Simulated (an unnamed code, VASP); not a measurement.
One calculation of HgTe, two programs

INCAR

```
PREC = Accurate ; ENCUT = 520
EDIFF = 1E-7 ; ISMEAR = -1
SIGMA = 0.02 ; LREAL = False
LASPH = True ; NELM = 80
ALGO = Normal ; ISIF = 2
LWAVE = False ; LCHARG = False
GGA = PE ; NBANDS = 16
```

Contents of KPOINTS:

```
Automatic mesh
0
Gamma
  6 6 6
```

File POSCAR:

```
HgTe
1.0
    0.0000000000      3.3549410466      3.3549410466
    3.3549410466      0.0000000000      3.3549410466
    3.3549410466      3.3549410466      0.0000000000
Hg Te
1 1
Direct
    0.0000000000      0.0000000000      0.0000000000
    0.2500000000      0.2500000000      0.2500000000
```

Input for the unnamed code:

```yaml
crystal:
  lattice:
    - [0.0, 3.3549410466, 3.3549410466]
    - [3.3549410466, 0.0, 3.3549410466]
    - [3.3549410466, 3.3549410466, 0.0]
  atoms:
    - { symbol: Hg, position: [0.0, 0.0, 0.0] }
    - { symbol: Te, position: [0.25, 0.25, 0.25] }
kpoints:
  mp_grid: { grid: [6, 6, 6] }
  band_path:
    path:
      - [0.0, 0.0, 0.0]
      - [-0.5, -0.5, 0.0]
      - [-0.375, -0.375, 0.25]
      - [-0.375, 0.0, 0.375]
      - [0.0, 0.0, 0.5]
      - [-0.5, -0.25, 0.25]
    npoints: 1
hamiltonian:
  xc: pbe
scf:
  occupations: { method: fermi_dirac, width: 0.02 }
  n_extra_bands: 4
output:
  forces: true
  stress: true
  eigenvalues: true
```

Change from the starting cell: hydrostatic strain +2.0%.

Alike in both runs: task single point; functional PBE; k mesh 6 × 6 × 6; occupations fermi-dirac, width 0.02 eV; no spin polarisation.

```csv
,VASP,unnamed code
version,VASP 6.6.1,unnamed code
potentials or method,"VASP PAW PBE potentials, release 64 (Hg, Te)","plane waves, PAW"
plane-wave cutoff (eV),520,420
valence electrons in the cell,18,36
```

|  | VASP | unnamed code | unnamed code less VASP |
| --- | --- | --- | --- |
| pressure (GPa) | -0.8 | -0.8 | -0.04 |

VASP's potentials hold 18 valence electrons a cell and the unnamed code's 36, so a difference there can come from the potentials and not from the codes.

Spin-orbit coupling is off throughout.
